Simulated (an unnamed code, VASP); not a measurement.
Hf3N4 in VASP and in the unnamed code

```xyz
14
Lattice="0.0000 4.5085 4.5085 4.5085 0.0000 4.5085 4.5085 4.5085 0.0000" Properties=species:S:1:pos:R:3 pbc="T T T"
Hf    3.3814    3.3814    1.1271
Hf    1.1271    1.1271    1.1271
Hf    6.7627    6.7627    6.7627
Hf    3.3814    1.1271    3.3814
Hf    4.5085    4.5085    4.5085
Hf    1.1271    3.3814    3.3814
N     5.7037    5.7037    3.3133
N     5.7037    3.3133    5.7037
N     3.3133    5.7037    5.7037
N     3.3133    3.3133    3.3133
N     7.9579    7.9579    7.9579
N     7.9579    5.5675    5.5675
N     5.5675    5.5675    7.9579
N     5.5675    7.9579    5.5675
```

Alike in both runs: functional PBE; k mesh 6 × 6 × 6; occupations fermi-dirac, width 0.02 eV; no spin polarisation.

The unnamed code relaxed the structure, and its values are those at the end. VASP's run is a single point on that final structure, the one shown.

```csv
,VASP,unnamed code
version,VASP 6.6.1,unnamed code
potentials or method,"VASP PAW PBE potentials, release 64 (Hf_pv, N)","plane-wave PAW, scalar-relativistic"
plane-wave cutoff (eV),600,420
valence electrons in the cell,100,196
```

VASP gave:

* gap on the k mesh at the Fermi level (eV): 0.90
* pressure (GPa): 3.5
* rms of the force components (eV/Å): 0.040

Problem. Estimate the unnamed code's values.

Solution. gap on the k mesh at the Fermi level (eV): 0.88; pressure (GPa): 5.4; rms of the force components (eV/Å): 0.013.

VASP's potentials hold 100 valence electrons a cell and the unnamed code's 196, so a difference there can come from the potentials and not from the codes. The unnamed code's warnings: stress scf threshold loose.

Spin-orbit coupling is off throughout.

Run times:

- unnamed code: 30 s of wall time on 1 thread of an Intel Xeon Platinum 8488C (Sapphire Rapids), started by `dft run input.yaml --threads 1 --pin off --max-ram 3072MiB --backend cpu --events-out ev --progress --plain --runs-dir out`.

Each run was timed once on a host shared with other jobs, which can slow it. The unnamed code's time covers its whole relaxation, of 2 steps. The unnamed code was a development build.
